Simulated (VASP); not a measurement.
# WS2 (P6_3/mmc) in VASP: notebook

WS2 is run at these levels: LDA; tasks: single point.

Everything below comes from runs of VASP 6.6.1. Logs are shortened: lines on timing, memory, paths and dates and some standing lists are left out, and cuts for length are marked.

**1. The cell of the first run**

The structure is hexagonal, space group P6_3/mmc (No. 194). The conventional cell has a = 3.070 Å, b = 3.070 Å, c = 11.932 Å, α = 90.00°, β = 90.00°, γ = 120.00°. Within 3.1 Å of W (site symmetry -6m2) lie 6 S at 2.29 Å and 6 W at 3.07 Å. Within 3.1 Å of S (site symmetry 3m) lie 3 W at 2.29 Å and 7 S at 2.90 to 3.07 Å.

**2. Single point, LDA (atoms shifted along a free coordinate)**

Input file INCAR:

```
PREC = Accurate ; ENCUT = 520
EDIFF = 1E-6 ; ISMEAR = 0
SIGMA = 0.05 ; LREAL = False
LASPH = True ; NELM = 60
ALGO = Normal ; ISIF = 2
LWAVE = False ; LCHARG = False
NBANDS = 35
```

Input file KPOINTS:

```
regular mesh
0
Gamma
  12 12 4
```

Input file POSCAR:

```
WS2
1.0
    3.0699997110      0.0000000000      0.0000000000
   -1.5349998555      2.6586977394      0.0000000000
    0.0000000000      0.0000000000     11.9320752480
W S
2 4
Direct
    0.3333333333      0.6666666667      0.2500000000
    0.6666666667      0.3333333333      0.7500000000
    0.3333333333      0.6666666667      0.6282872193
    0.6666666667      0.3333333333      0.1282872193
    0.3333333333      0.6666666667      0.8717127807
    0.6666666667      0.3333333333      0.3717127807
```

Potentials or basis: VASP PAW LDA potentials, release 64 (W_sv, S).

Command:

```bash
cat potpaw_LDA.64/W_sv/POTCAR potpaw_LDA.64/S/POTCAR > POTCAR
mpirun -np 1 vasp_std > vasp.out
```

OUTCAR:

```text
PREC = Accurate
   ENCUT = 520
   EDIFF = 1E-6
   ISMEAR = 0
   LREAL = False
   LASPH = True
   NELM = 60
   ISIF = 2

 ion  position               nearest neighbor table
   1  0.333  0.667  0.250-   4 2.29   6 2.29   4 2.29   6 2.29   4 2.29   6 2.29
   2  0.667  0.333  0.750-   3 2.29   5 2.29   3 2.29   5 2.29   3 2.29   5 2.29
   3  0.333  0.667  0.628-   2 2.29   2 2.29   2 2.29
   4  0.667  0.333  0.128-   1 2.29   1 2.29   1 2.29
   5  0.333  0.667  0.872-   2 2.29   2 2.29   2 2.29
   6  0.667  0.333  0.372-   1 2.29   1 2.29   1 2.29

  LATTYP: Found a hexagonal cell.
 ALAT       =     3.0699997110
 C/A-ratio  =     3.8866698278

  Lattice vectors:

 A1 = (   3.0699997110,   0.0000000000,   0.0000000000)
 A2 = (  -1.5349998555,   2.6586977394,   0.0000000000)
 A3 = (   0.0000000000,   0.0000000000,  11.9320752480)

Analysis of symmetry for initial positions (statically):
=====================================================================
 Subroutine PRICEL returns:
 Original cell was already a primitive cell.

 Routine SETGRP: Setting up the symmetry group for a
 hexagonal supercell.

 Subroutine GETGRP returns: Found 24 space group operations
 (whereof 12 operations were pure point group operations)
 out of a pool of 24 trial point group operations.

The static configuration has the point symmetry D_3d.
 The point group associated with its full space group is D_6h.

Analysis of symmetry for dynamics (positions and initial velocities):
=====================================================================
 Subroutine PRICEL returns:
 Original cell was already a primitive cell.

 Routine SETGRP: Setting up the symmetry group for a
 hexagonal supercell.

 Subroutine GETGRP returns: Found 24 space group operations
 (whereof 12 operations were pure point group operations)
 out of a pool of 24 trial point group operations.

The dynamic configuration has the point symmetry D_3d.
 The point group associated with its full space group is D_6h.

 Subroutine INISYM returns: Found 24 space group operations
 (whereof 12 operations are pure point group operations),
 and found     1 'primitive' translations

----------------------------------------------------------------------------------------

                                     Primitive cell

  volume of cell :      97.3920

  direct lattice vectors                    reciprocal lattice vectors
     3.069999711  0.000000000  0.000000000     0.325732930  0.188061995  0.000000000
    -1.534999855  2.658697739  0.000000000     0.000000000  0.376123989  0.000000000
     0.000000000  0.000000000 11.932075248     0.000000000  0.000000000  0.083807718

  length of vectors
     3.069999711  3.069999711 11.932075248     0.376123989  0.376123989  0.083807718

  position of ions in fractional coordinates (direct lattice)
     0.333333333  0.666666667  0.250000000
     0.666666667  0.333333333  0.750000000
     0.333333333  0.666666667  0.628287219
     0.666666667  0.333333333  0.128287219
     0.333333333  0.666666667  0.871712781
     0.666666667  0.333333333  0.371712781

  ion indices of the primitive-cell ions
   primitive index   ion index
                 1           1
                 2           2
                 3           3
                 4           4
                 5           5
                 6           6

----------------------------------------------------------------------------------------

 KPOINTS: regular mesh

Automatic generation of k-mesh.
 Grid dimensions read from file:
 generate k-points for:   12   12    4

 Generating k-lattice:

  Cartesian coordinates                     Fractional coordinates (reciprocal lattice)
     0.027144411  0.015671833  0.000000000     0.083333333 -0.000000000  0.000000000
     0.000000000  0.031343666  0.000000000     0.000000000  0.083333333  0.000000000
     0.000000000  0.000000000  0.020951930     0.000000000  0.000000000  0.250000000

  Length of vectors
     0.031343666  0.031343666  0.020951930

  Shift w.r.t. Gamma in fractional coordinates (k-lattice)
     0.000000000  0.000000000  0.000000000

 Subroutine IBZKPT returns following result:
 ===========================================

 Found     57 irreducible k-points:

 Following reciprocal coordinates:
            Coordinates               Weight
  0.000000  0.000000  0.000000      1.000000
  0.083333  0.000000  0.000000      6.000000
  0.166667  0.000000  0.000000      6.000000
  0.250000  0.000000  0.000000      6.000000
  0.333333  0.000000  0.000000      6.000000
  0.416667  0.000000  0.000000      6.000000
[... 16 lines left out ...]
  0.250000  0.000000  0.250000     12.000000
  0.333333  0.000000  0.250000     12.000000
 [... further k-points ...]
   k-points           NKPTS =     57   k-points in BZ     NKDIM =     57   number of bands    NBANDS=     35
   number of dos      NEDOS =    301   number of ions     NIONS =      6
   total plane-waves  NPLWV =  51840
   dimension x,y,z NGX =    24 NGY =   24 NGZ =   90
   dimension x,y,z NGXF=    48 NGYF=   48 NGZF=  180
   ions per type =               2   4
   NGX,Y,Z   is equivalent  to a cutoff of  13.00, 13.00, 12.54 a.u.
   NGXF,Y,Z  is equivalent  to a cutoff of  25.99, 25.99, 25.08 a.u.
 SYSTEM =  unknown system
   PREC   = accura    normal or accurate (medium, high low for compatibility)
   ISTART =      0    job   : 0-new  1-cont  2-samecut
   ICHARG =      2    charge: 1-file 2-atom 10-const
   ISPIN  =      1    spin polarized calculation?
   LNONCOLLINEAR =      F non collinear calculations
   LSORBIT =      F    spin-orbit coupling
   LASPH  =      T    aspherical Exc in radial PAW
   ENCUT  =  520.0 eV  38.22 Ry    6.18 a.u.   5.71  5.71 22.19*2*pi/ulx,y,z
   NELM   =     60;   NELMIN=  2; NELMDL= -5     # of ELM steps
   EDIFF  = 0.1E-05   stopping-criterion for ELM
   LREAL  =      F    real-space projection
   EDIFFG = 0.1E-04   stopping-criterion for IOM
   NSW    =      0    number of steps for IOM
   IBRION =     -1    ionic relax: 0-MD 1-quasi-New 2-CG
   NFREE  =      0    steps in history (QN), initial steepest desc. (CG)
   ISIF   =      2    stress and relaxation
   ISYM   =      2    0-nonsym 1-usesym 2-fastsym
   POTIM  = 0.5000    time-step for ionic-motion
   TEBEG  =    0.0;   TEEND  =   0.0 temperature during run
   PSTRESS=    0.0 pullay stress
   NELECT =      52.0000    total number of electrons
   NUPDOWN=      -1.0000    fix difference up-down
   EMIN   =  10.00;   EMAX   =-10.00  energy-range for DOS
   EFERMI =   0.00;   METHOD = LEGACY
   ISMEAR =     0;   SIGMA  =   0.05  broadening in eV -4-tet -1-fermi 0-gaus
   EFERMI_NEDOS =   21; number of points for ismear=-14 and -15
   IALGO  =     38    algorithm
   IMIX   =      4    mixing-type and parameters
     AMIX     =   0.40;   BMIX     =  1.00
     AMIX_MAG =   1.60;   BMIX_MAG =  1.00
  volume/ion in A,a.u.               =      16.23       109.54
  Fermi-wavevector in a.u.,A,eV,Ry     =   1.328112  2.509769 23.999081  1.763883
  Thomas-Fermi vector in A             =   2.457374
   LORBIT       =      0    0 simple, 1 ext, 2 COOP (PROOUT), +10 PAW based schemes
   GGA     = CA    functional components
   LHFCALC =     F    Hartree Fock is set to
   AEXX    =    0.0000 exact exchange contribution
   IVDW    =     0    specifies the selected vdW correction
   LEPSILON=     F    determine dielectric tensor
   LRPA    =     F    only Hartree local field effects (RPA)
 non-spin polarized calculation
 Gauss-broadening in eV      SIGMA  =   0.05
  energy-cutoff  :      520.00
  volume of cell :       97.39
 maximum number of plane-waves:      2638
 NGX is ok and might be reduce to    24

 number of electron      52.0000003 magnetization

 Free energy of the ion-electron system (eV)
  ---------------------------------------------------
  ext. energy  EPLUGINS =         0.00000000
  ---------------------------------------------------
  free energy    TOTEN  =       -51.60779631 eV

  energy without entropy =      -51.60779631  energy(sigma->0) =      -51.60779631

 E-fermi :   9.1574     XC(G=0): -11.5905

 val. band max:        8.8265429863   @ k =   0.0000   0.0000   0.0000
 cond. band min:       9.4564873766   @ k =   0.3333   0.3333   0.0000
 fundamental gap:      0.6299443903
 Fermi energy:         9.1574450442

 k-point     1 :       0.0000    0.0000    0.0000
  band No.  band energies     occupation
      1     -65.5194      2.00000
      2     -65.5194      2.00000
      3     -30.2160      2.00000
      4     -30.2159      2.00000
      5     -29.9501      2.00000
      6     -29.9501      2.00000
[... 27 lines left out ...]
     34      11.6012      0.00000
     35      13.4323      0.00000

 k-point     2 :       0.0833    0.0000    0.0000
  band No.  band energies     occupation
      1     -65.5174      2.00000
      2     -65.5174      2.00000
      3     -30.2088      2.00000
      4     -30.2087      2.00000
      5     -29.9880      2.00000
      6     -29.9880      2.00000
[... 27 lines left out ...]
     34      11.4633      0.00000
     35      14.0184      0.00000

 k-point     3 :       0.1667    0.0000    0.0000
  band No.  band energies     occupation
      1     -65.5117      2.00000
      2     -65.5117      2.00000
      3     -30.1892      2.00000
      4     -30.1891      2.00000
      5     -30.0902      2.00000
      6     -30.0902      2.00000
[... 27 lines left out ...]
     34      11.9237      0.00000
     35      15.4035      0.00000
[... 723 lines left out ...]
 k-point    23 :       0.2500    0.0000    0.2500
  band No.  band energies     occupation
      1     -65.5039      2.00000
      2     -65.5039      2.00000
      3     -30.2270      2.00000
      4     -30.2270      2.00000
      5     -30.1623      2.00000
      6     -30.1622      2.00000
[... 27 lines left out ...]
     34      12.6496      0.00000
     35      15.6800      0.00000

 k-point    24 :       0.3333    0.0000    0.2500
  band No.  band energies     occupation
      1     -65.4961      2.00000
      2     -65.4961      2.00000
      3     -30.3608      2.00000
      4     -30.3608      2.00000
      5     -30.1352      2.00000
      6     -30.1352      2.00000
[... 27 lines left out ...]
     34      13.2097      0.00000
     35      14.6300      0.00000

 [... further k-points ...]

------------------------ aborting loop because EDIFF is reached ----------------------------------------

  FORCE on cell =-STRESS in cart. coord.  units (eV):
  Direction    XX          YY          ZZ          XY          YZ          ZX
  --------------------------------------------------------------------------------------
  -------------------------------------------------------------------------------------
  Total       12.2575091     12.2575091     19.2320920     -0.0000000      0.0000000      0.0000000
  in kB      201.6459586    201.6459587    316.3835001     -0.0000000      0.0000000      0.0000000
  external PRESSURE =     239.8918058 kB  Pullay stress =       0.0000000 kB

 VOLUME and BASIS-vectors are now :
 -----------------------------------------------------------------------------
  energy-cutoff  :      520.00
  volume of cell :       97.39
      direct lattice vectors                 reciprocal lattice vectors
     3.069999711  0.000000000  0.000000000     0.325732930  0.188061995  0.000000000
    -1.534999855  2.658697739  0.000000000     0.000000000  0.376123989  0.000000000
     0.000000000  0.000000000 11.932075248     0.000000000  0.000000000  0.083807718

 POSITION                                       TOTAL-FORCE (eV/Angst)
 -----------------------------------------------------------------------------------
     -0.00000      1.77247      2.98302        -0.000000      0.000000     -0.000000
      1.53500      0.88623      8.94906         0.000000     -0.000000     -0.000000
     -0.00000      1.77247      7.49677        -0.000000      0.000000     -3.335372
      1.53500      0.88623      1.53073         0.000000     -0.000000     -3.335372
     -0.00000      1.77247     10.40134        -0.000000      0.000000      3.335372
      1.53500      0.88623      4.43530         0.000000     -0.000000      3.335372
 -----------------------------------------------------------------------------------
    total drift:                               -0.000000      0.000000     -0.000000

  FREE ENERGIE OF THE ION-ELECTRON SYSTEM (eV)
  ---------------------------------------------------
  free  energy   TOTEN  =       -51.6077963057 eV

  energy  without entropy=      -51.6077963057  energy(sigma->0) =      -51.60779631
```

It took 3.2 min on 1 thread of Intel Xeon Platinum 8375C at 2.90GHz (Ice Lake), shared host; peak memory 0.28 GiB.

Results:

```
Free energy            : -51.6078 eV
Pressure               : 24.0 GPa
Largest force          : 3.335 eV/Å
Band gap on the k mesh : 0.63 eV (least direct gap 1.77 eV)
```

Forces in eV/Å, atoms in the order of the input:
```
W    0.000  0.000  0.000
W    0.000  0.000  0.000
S    0.000  0.000 -3.335
S    0.000  0.000 -3.335
S    0.000  0.000  3.335
S    0.000  0.000  3.335
```

Levels at points of the mesh, in eV from the valence-band top:
| k point | band 24 | band 25 | band 26 | band 27 | band 28 | band 29 |
| --- | --- | --- | --- | --- | --- | --- |
| (0.00, 0.00, 0.00) | -1.74 | -1.56 | 0.00 | 2.10 | 2.10 | 2.11 |
| (0.50, 0.00, 0.00) | -2.39 | -2.21 | -2.01 | 2.02 | 2.08 | 2.55 |
| (0.00, 0.00, 0.50) | -3.15 | -0.41 | -0.41 | 2.10 | 2.10 | 2.10 |
| (0.50, 0.00, 0.50) | -2.47 | -2.10 | -2.10 | 2.05 | 2.05 | 2.69 |

Caveat: the cell differs from its parent crystal (atoms shifted along a free coordinate); the stress differs along the axes, from 20 to 32 GPa; spin-orbit coupling is left out, which moves the levels of the heavy elements; forces of over 1 eV/Å act on the atoms, so gaps and moduli don't describe the material at rest. A k mesh can miss the band edges.

(Part 1 of 2 ends here.)
